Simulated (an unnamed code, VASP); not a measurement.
# One calculation of Si3Ge, two programs

```
CELL_PARAMETERS angstrom
2.82707 0.00000 0.00000
-1.41354 2.44832 0.00000
0.00000 0.00000 9.18212
ATOMIC_POSITIONS crystal
Si 0.33333 0.66667 0.72941
Si 0.33333 0.66667 0.27059
Si 0.66667 0.33333 0.50000
Ge 0.66667 0.33333 0.00000
```

Alike in both runs: functional PBE; k mesh 6 × 6 × 2; occupations gaussian, width 0.1 eV; no spin polarisation.

The unnamed code relaxed the structure, and its values are those at the end. VASP's run is a single point on that final structure, the one shown.

|  | VASP | unnamed code |
| --- | --- | --- |
| version | VASP 6.6.1 | unnamed code |
| potentials or method | VASP PAW PBE potentials, release 64 (Si, Ge_d) | scalar-relativistic, plane waves, PAW |
| plane-wave cutoff (eV) | 500 | 420 |
| valence electrons in the cell | 26 | 26 |

VASP gave:

* gap on the k mesh at the Fermi level (eV): none
* pressure (GPa): -0.1
* rms of the force components (eV/Å): 0.002

Question: What did the unnamed code give for the same quantities?

Answer: gap on the k mesh at the Fermi level (eV): none; pressure (GPa): -0.1; rms of the force components (eV/Å): 0.004.

A gap of «none» marks a metal or a gap that the smearing closes. With one functional, cell and mesh, what is left measures potentials, basis and numerics.

The k mesh is coarse, so the values compare programs but aren't converged.

Run times:

- unnamed code: 17 s of wall time on 1 thread of an Intel Xeon at 2.7 GHz, started by `dft run input.yaml --threads 1 --pin off --max-ram 2560MiB --backend cpu --events-out ev --progress --plain --runs-dir out`.

Each time is that of a single run on a host shared with other jobs, which can slow it. The unnamed code's time covers its whole relaxation, of 6 steps. The unnamed code was a development build. These times show the scale of the cost.
